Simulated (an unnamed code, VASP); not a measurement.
## One calculation of Al, two programs

```
Al
1.0
     2.82708    0.00942    0.00942
    -1.40538    2.44361    0.00345
     0.03062    0.03062    9.18599
Al
4
Direct
  0.00000 0.00000 0.00000
  0.33333 0.66667 0.25000
  0.00000 0.00000 0.50000
  0.66667 0.33333 0.75000
```

Alike in both runs: task single point; functional LDA; k mesh 14 × 14 × 4; occupations fermi-dirac, width 0.05 eV; no spin polarisation.

```csv
,VASP,unnamed code
version,VASP 6.6.1,unnamed code
potentials or method,"VASP PAW LDA potentials, release 64 (Al), cutoff 520 eV","plane waves, PAW"
valence electrons in the cell,12,12
```

|  | VASP | unnamed code | unnamed code less VASP |
| --- | --- | --- | --- |
| pressure (GPa) | -0.2 | -0.3 | -0.08 |
| traceless stress, the component that is largest in VASP (GPa) | 0.95 | 0.94 | -0.007 |

LDA's correlation is that of Perdew and Zunger in VASP and of Perdew and Wang (1992) in the unnamed code.
